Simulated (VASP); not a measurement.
# C (Fd-3m) in VASP: vibrations by perturbation theory with LDA

Aim: the vibrations by perturbation theory of C with LDA.

Program: VASP 6.6.1. These are calculated values, not measurements. Logs are shortened: lines on timing, memory, paths and dates and some standing lists are left out, and cuts for length are marked.

### 1 The cell of the first run

The structure is cubic, space group Fd-3m (No. 227). Conventional cell: a = 3.532 Å, b = 3.532 Å, c = 3.532 Å, α = 90.00°, β = 90.00°, γ = 90.00°. Within 2.0 Å of C (site symmetry -43m) lie 4 C at 1.53 Å.

### 2 Vibrations by perturbation theory, LDA

INCAR reads:

```
PREC = Accurate ; ENCUT = 600
EDIFF = 1E-8 ; ISMEAR = 0
SIGMA = 0.01 ; LREAL = F
LASPH = T ; NELM = 120
ALGO = Normal ; ISIF = 2
LWAVE = F ; LCHARG = F
GGA = CA ; NBANDS = 11
IBRION = 8 ; NSW = 1
GGA_COMPAT = F
```

KPOINTS reads:

```
regular mesh
0
Gamma
  10 10 10
```

POSCAR reads:

```
C
1.0
    0.0000000000      1.7659113027      1.7659113027
    1.7659113027      0.0000000000      1.7659113027
    1.7659113027      1.7659113027      0.0000000000
C
2
Direct
    0.0000000000      0.0000000000      0.0000000000
    0.2500000000      0.2500000000      0.2500000000
```

Potentials or basis: VASP PAW LDA potentials, release 64 (C).

Run with:

```console
cat potpaw_LDA.64/C/POTCAR > POTCAR
mpirun -np 1 vasp_std > vasp.out
```

OUTCAR:

```text
PREC = Accurate
   ENCUT = 600
   EDIFF = 1E-8
   ISMEAR = 0
   LREAL = F
   LASPH = T
   NELM = 120
   ISIF = 2
   GGA = CA
   IBRION = 8
   NSW = 1

 ion  position               nearest neighbor table
   1  0.000  0.000  0.000-   2 1.53   2 1.53   2 1.53   2 1.53
   2  0.250  0.250  0.250-   1 1.53   1 1.53   1 1.53   1 1.53

  LATTYP: Found a face centered cubic cell.
 ALAT       =     3.5318226054

  Lattice vectors:

 A1 = (   0.0000000000,   1.7659113027,   1.7659113027)
 A2 = (   1.7659113027,   0.0000000000,   1.7659113027)
 A3 = (   1.7659113027,   1.7659113027,   0.0000000000)

Analysis of symmetry for initial positions (statically):
=====================================================================
 Subroutine PRICEL returns:
 Original cell was already a primitive cell.

 Routine SETGRP: Setting up the symmetry group for a
 face centered cubic supercell.

 Subroutine GETGRP returns: Found 48 space group operations
 (whereof 24 operations were pure point group operations)
 out of a pool of 48 trial point group operations.

The static configuration has the point symmetry T_d .
 The point group associated with its full space group is O_h .

Analysis of symmetry for dynamics (positions and initial velocities):
=====================================================================
 Subroutine PRICEL returns:
 Original cell was already a primitive cell.

 Routine SETGRP: Setting up the symmetry group for a
 face centered cubic supercell.

 Subroutine GETGRP returns: Found 48 space group operations
 (whereof 24 operations were pure point group operations)
 out of a pool of 48 trial point group operations.

The dynamic configuration has the point symmetry T_d .
 The point group associated with its full space group is O_h .

 Subroutine INISYM returns: Found 48 space group operations
 (whereof 24 operations are pure point group operations),
 and found     1 'primitive' translations

----------------------------------------------------------------------------------------

                                     Primitive cell

  volume of cell :      11.0138

  direct lattice vectors                    reciprocal lattice vectors
     0.000000000  1.765911303  1.765911303    -0.283139929  0.283139929  0.283139929
     1.765911303  0.000000000  1.765911303     0.283139929 -0.283139929  0.283139929
     1.765911303  1.765911303  0.000000000     0.283139929  0.283139929 -0.283139929

  length of vectors
     2.497375714  2.497375714  2.497375714     0.490412742  0.490412742  0.490412742

  position of ions in fractional coordinates (direct lattice)
     0.000000000  0.000000000  0.000000000
     0.250000000  0.250000000  0.250000000

  ion indices of the primitive-cell ions
   primitive index   ion index
                 1           1
                 2           2

----------------------------------------------------------------------------------------

 KPOINTS: regular mesh

Automatic generation of k-mesh.
 Grid dimensions read from file:
 generate k-points for:   10   10   10

 Generating k-lattice:

  Cartesian coordinates                     Fractional coordinates (reciprocal lattice)
    -0.028313993  0.028313993  0.028313993     0.100000000  0.000000000  0.000000000
     0.028313993 -0.028313993  0.028313993     0.000000000  0.100000000  0.000000000
     0.028313993  0.028313993 -0.028313993     0.000000000  0.000000000  0.100000000

  Length of vectors
     0.049041274  0.049041274  0.049041274

  Shift w.r.t. Gamma in fractional coordinates (k-lattice)
     0.000000000  0.000000000  0.000000000

 Subroutine IBZKPT returns following result:
[... 81 lines left out ...]
 Gauss-broadening in eV      SIGMA  =   0.01
  energy-cutoff  :      600.00
  volume of cell :       11.01
 maximum number of plane-waves:       377
   NGX =  9   NGY =  9   NGZ =  9

--------------------------------------- Ionic step        1  -------------------------------------------

 number of electron       7.9999998 magnetization

 Free energy of the ion-electron system (eV)
  ---------------------------------------------------
  ext. energy  EPLUGINS =         0.00000000
  ---------------------------------------------------
  free energy    TOTEN  =       -20.25195337 eV

  energy without entropy =      -20.25195337  energy(sigma->0) =      -20.25195337

 E-fermi :  10.3396     XC(G=0): -13.6429

 val. band max:       10.1585707046   @ k =   0.0000   0.0000   0.0000
 cond. band min:      14.3623442607   @ k =   0.4000   0.4000   0.0000
 fundamental gap:      4.2037735561
 Fermi energy:        10.3395678037

 k-point     1 :       0.0000    0.0000    0.0000
  band No.  band energies     occupation
      1     -11.5565      2.00000
      2      10.1586      2.00000
      3      10.1586      2.00000
      4      10.1586      2.00000
      5      15.7846      0.00000
      6      15.7846      0.00000
      7      15.7846      0.00000
      8      24.3946      0.00000
      9      29.5546      0.00000
     10      37.1227      0.00000
     11      37.1227      0.00000
[... 309 lines left out ...]
 k-point    24 :       0.4000    0.3000    0.0000
  band No.  band energies     occupation
      1      -6.8728      2.00000
      2       2.1320      2.00000
      3       4.0206      2.00000
      4       4.6535      2.00000
      5      14.9983      0.00000
      6      18.2066      0.00000
      7      24.4484      0.00000
      8      24.5557      0.00000
      9      32.3093      0.00000
     10      33.1450      0.00000
     11      41.2994      0.00000

 [... further k-points ...]

------------------------ aborting loop because EDIFF is reached ----------------------------------------

  FORCE on cell =-STRESS in cart. coord.  units (eV):
  Direction    XX          YY          ZZ          XY          YZ          ZX
  --------------------------------------------------------------------------------------
  -------------------------------------------------------------------------------------
  Total        0.0553078      0.0553078      0.0553078      0.0000000      0.0000000      0.0000000
  in kB        8.0456374      8.0456374      8.0456374      0.0000000      0.0000000      0.0000000
  external PRESSURE =       8.0456374 kB  Pullay stress =       0.0000000 kB

 VOLUME and BASIS-vectors are now :
 -----------------------------------------------------------------------------
  energy-cutoff  :      600.00
  volume of cell :       11.01
      direct lattice vectors                 reciprocal lattice vectors
     0.000000000  1.765911303  1.765911303    -0.283139929  0.283139929  0.283139929
     1.765911303  0.000000000  1.765911303     0.283139929 -0.283139929  0.283139929
     1.765911303  1.765911303  0.000000000     0.283139929  0.283139929 -0.283139929

 POSITION                                       TOTAL-FORCE (eV/Angst)
 -----------------------------------------------------------------------------------
      0.00000      0.00000      0.00000        -0.000000     -0.000000     -0.000000
      0.88296      0.88296      0.88296         0.000000      0.000000      0.000000
 -----------------------------------------------------------------------------------
    total drift:                                0.000000      0.000000      0.000000

  FREE ENERGIE OF THE ION-ELECTRON SYSTEM (eV)
  ---------------------------------------------------
  free  energy   TOTEN  =       -20.2519533724 eV

  energy  without entropy=      -20.2519533724  energy(sigma->0) =      -20.25195337

[... ionic steps 2 to 3 ...]

--------------------------------------- Ionic step        4  -------------------------------------------

 Free energy of the ion-electron system (eV)
  ---------------------------------------------------
  ---------------------------------------------------
  free energy    TOTEN  =        -0.11151704 eV

  energy without entropy =       -0.11151704

------------------------ aborting loop because EDIFF is reached ----------------------------------------

 INTERNAL STRAIN TENSOR  FOR ION    1  DIRECTION 1   (eV/Angst):
 -----------------------------------------------------------------------------
     0.00787  0.00000  0.00000
     0.00000 -0.00333  4.19789
     0.00000  4.19789 -0.00333

 INTERNAL STRAIN TENSOR FOR ION    2 for displacements in x,y,z  (eV/Angst):
          X           Y           Z          XY          YZ          ZX
  --------------------------------------------------------------------------------
  x     0.00000     0.00000     0.00000     0.00000    -4.19789     0.00000
  y     0.00000     0.00000     0.00000     0.00000     0.00000    -4.19789
  z     0.00000     0.00000     0.00000    -4.19789     0.00000     0.00000

 SECOND DERIVATIVES (NOT SYMMETRIZED)
 ------------------------------------
               1X          1Y          1Z          2X          2Y          2Z
  1X   -38.858036    0.000000    0.000000   38.858036    0.000000    0.000000
  1Y     0.000000  -38.858036    0.000000    0.000000   38.858036    0.000000
  1Z     0.000000    0.000000  -38.858036    0.000000    0.000000   38.858036
  2X    38.858036    0.000000    0.000000  -38.858036    0.000000    0.000000
  2Y     0.000000   38.858036    0.000000    0.000000  -38.858036    0.000000
  2Z     0.000000    0.000000   38.858036    0.000000    0.000000  -38.858036

 Eigenvectors and eigenvalues of the dynamical matrix
 ----------------------------------------------------

   1 f  =   39.766426 THz   249.859826 2PiTHz 1326.465204 cm-1   164.460651 meV
             X         Y         Z           dx          dy          dz
      0.000000  0.000000  0.000000     0.707107    0.000000    0.000000
      0.882956  0.882956  0.882956    -0.707107    0.000000    0.000000
[... 16 lines left out ...]
   5 f  =    0.000000 THz     0.000000 2PiTHz    0.000000 cm-1     0.000000 meV
             X         Y         Z           dx          dy          dz
      0.000000  0.000000  0.000000     0.707107    0.000000    0.000000
      0.882956  0.882956  0.882956     0.707107    0.000000    0.000000

   6 f/i=    0.000000 THz     0.000003 2PiTHz    0.000016 cm-1     0.000002 meV
             X         Y         Z           dx          dy          dz
      0.000000  0.000000  0.000000     0.000000    0.189484    0.681246
      0.882956  0.882956  0.882956     0.000000    0.189484    0.681246

--------------------------------------------------------------------------------------------------------

 ELASTIC MODULI CONTR FROM IONIC RELAXATION (kBar)
 Direction    XX          YY          ZZ          XY          YZ          ZX
 --------------------------------------------------------------------------------
 XX          -0.0000      0.0000      0.0000      0.0000      0.0000      0.0000
 YY           0.0000     -0.0000      0.0000      0.0000      0.0000      0.0000
 ZZ           0.0000      0.0000     -0.0000      0.0000      0.0000      0.0000
 XY           0.0000      0.0000      0.0000    -65.9712      0.0000      0.0000
 YZ           0.0000      0.0000      0.0000      0.0000    -65.9712      0.0000
 ZX           0.0000      0.0000      0.0000      0.0000      0.0000    -65.9712
 --------------------------------------------------------------------------------
```

It took 30 s on 1 thread of Intel Xeon 8481C, shared host; peak memory 0.15 GiB.

Results:

| Property | Result |
| --- | --- |
| Highest phonon frequency at Γ | 1326 cm⁻¹ |

Phonon frequencies in cm⁻¹ (negative: imaginary):
| q point | frequencies |
| --- | --- |
| (0.000, 0.000, 0.000) | 0 0 0 1326 1326 1326 |
